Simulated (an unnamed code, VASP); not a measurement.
CdTe: VASP beside the unnamed code

```
CELL_PARAMETERS angstrom
6.48934 0.00000 0.00000
0.00000 -6.48934 0.00000
0.00000 0.00000 -6.48934
ATOMIC_POSITIONS crystal
Cd 0.99152 0.99385 0.00180
Cd 0.49500 0.50523 0.00265
Cd 0.51083 0.00047 0.49527
Cd 0.00264 0.49659 0.50047
Te 0.75889 0.74806 0.75817
Te 0.24045 0.25908 0.74990
Te 0.24868 0.74991 0.25268
Te 0.75199 0.24682 0.23905
```

Alike in both runs: task single point; functional RPBE; k mesh 4 × 4 × 4; occupations gaussian, width 0.05 eV; no spin polarisation.

```csv
,VASP,unnamed code
version,VASP 6.6.1,unnamed code
potentials or method,"VASP PAW PBE potentials, release 64 (Cd, Te), cutoff 500 eV","scalar-relativistic, plane waves, PAW"
valence electrons in the cell,72,144
```

|  | VASP | unnamed code | unnamed code less VASP |
| --- | --- | --- | --- |
| gap on the k mesh at the Fermi level (eV) | 0.89 | 0.90 | +0.003 |
| pressure (GPa) | 4.4 | 4.2 | -0.12 |
| traceless stress, the component that is largest in VASP (GPa) | -0.20 | -0.20 | +0.004 |
| rms of the force components (eV/Å) | 0.323 | 0.319 | -0.0040 |

VASP's potentials were made for PBE, not for RPBE. Atom by atom the forces differ by 0.004 eV/Å (rms over components). VASP's potentials hold 72 valence electrons a cell and the unnamed code's 144, so a difference there can come from the potentials and not from the codes.

Neither program's run includes spin-orbit coupling.

How long it took:

- unnamed code: 36 s of wall time on 1 thread of an AMD EPYC 9R45 (Zen 5), started by `dft run input.yaml --threads 1 --pin off --max-ram 2560MiB --backend cpu --events-out ev --progress --plain --runs-dir out`.

Each run was timed once on a host shared with other jobs, which can slow it. A time includes anything else that the run computed. The unnamed code was a development build. These times show the scale of the cost.
